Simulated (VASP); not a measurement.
CrCuSe2, 4 atoms in the cell. The typed cell holds 4 atoms: a = 3.694 Å, b = 3.803 Å, c = 6.847 Å, α = 75.93°, β = 108.77°, γ = 120.73°. 

```yaml
Program: VASP 6.6.1
Task: single point
Functional: PBE
Potentials_or_basis: VASP PAW PBE potentials, release 64 (Cr_pv, Se, Cu)
Cutoff: 520 eV
k_mesh: 6 × 6 × 3
Occupations: fermi-dirac, width 0.0664 eV
Spin: no spin polarisation
Dipole_correction: no
Further_INCAR_settings: ALGO = Normal; EDIFF = 1e-06; NBANDS = 26
```

Potentials or basis: VASP PAW PBE potentials, release 64 (Cr_pv, Se, Cu).

Run with:

```console
$ cat potpaw_PBE.64/Cr_pv/POTCAR potpaw_PBE.64/Se/POTCAR potpaw_PBE.64/Cu/POTCAR > POTCAR
$ mpirun -np 1 vasp_std > vasp.out
```

Hardware: 1 thread of Intel(R) Xeon(R) Processor (Emerald Rapids), on a shared host.

Q: How long does it take, and how much memory?

A: Run time: 3.7 min on 1 thread of Intel(R) Xeon(R) Processor (Emerald Rapids), with other jobs on the host, peak memory 0.27 GiB. Counts: scf iterations 16, k points 56.
